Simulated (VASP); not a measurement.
**AlInAs2: single point with HSE06**

Crystal: AlInAs2.

```xyz
4
Lattice="4.1745 0.0000 0.0000 0.0000 4.1608 0.0000 0.0000 0.0000 5.8893" Properties=species:S:1:pos:R:3 pbc="T T T"
Al    0.0000    0.0000   -0.0013
As    0.0000    2.0804    1.3473
As    2.0873    0.0000    4.5450
In    2.0873    2.0804    2.9430
```

This cell differs from its parent crystal: uniaxial x strain +0.3%.

| Property | Result |
| --- | --- |
| Program | VASP 6.6.1 |
| Task | single point |
| Functional | HSE06 |
| Potentials or basis | VASP PAW PBE potentials, release 64 (Al, As, In_d) |
| Cutoff | 520 eV |
| k mesh | 4 × 4 × 4 |
| Occupations | gaussian, width 0.01 eV |
| Spin | no spin polarisation |

The pressure is -0.3 GPa and the largest force is 0.015 eV/Å. The band gap on the k mesh is 1.44 eV.

Forces in eV/Å, atoms in the order of the input:
```
Al   0.000  0.000  0.000
As   0.000  0.000  0.015
As   0.000  0.000 -0.015
In   0.000  0.000  0.000
```

Stress tensor (GPa, compression positive):
```
-0.33  0.00  0.00
 0.00 -0.01  0.00
 0.00  0.00 -0.63
```

Levels at points of the mesh, in eV from the valence-band top:
| k point | band 10 | band 11 | band 12 | band 13 | band 14 | band 15 | band 16 | band 17 |
| --- | --- | --- | --- | --- | --- | --- | --- | --- |
| (0.00, 0.00, 0.00) | -2.56 | -0.27 | -0.02 | 0.00 | 1.44 | 2.31 | 2.75 | 4.82 |
| (0.50, 0.00, 0.00) | -3.20 | -2.91 | -1.51 | -0.76 | 3.33 | 4.14 | 5.83 | 5.86 |
| (0.00, 0.50, 0.00) | -3.20 | -2.91 | -1.53 | -0.79 | 3.29 | 4.09 | 5.80 | 5.84 |
| (0.50, 0.50, 0.00) | -2.64 | -2.43 | -2.42 | -2.23 | 2.08 | 2.08 | 2.20 | 3.36 |
| (0.00, 0.00, 0.50) | -1.95 | -1.93 | -1.19 | -1.16 | 2.78 | 3.18 | 3.76 | 4.36 |
| (0.50, 0.00, 0.50) | -1.48 | -1.08 | -0.92 | -0.64 | 1.96 | 2.27 | 5.02 | 5.33 |
| (0.00, 0.50, 0.50) | -1.50 | -1.09 | -0.93 | -0.67 | 1.93 | 2.24 | 5.01 | 5.30 |
| (0.50, 0.50, 0.50) | -3.43 | -3.20 | -3.04 | -3.04 | 5.06 | 5.06 | 5.46 | 6.01 |

Run time: 31 min on 1 thread of Intel(R) Xeon(R) 6975P-C (Granite Rapids), on a shared host, peak memory 0.4 GiB.

Caveat: the cell differs from its parent crystal (uniaxial x strain +0.3%); the PAW data sets were made with another functional, which shifts forces and pressure a little; spin-orbit coupling is left out, which moves the levels of the heavy elements. A k mesh can miss the band edges.
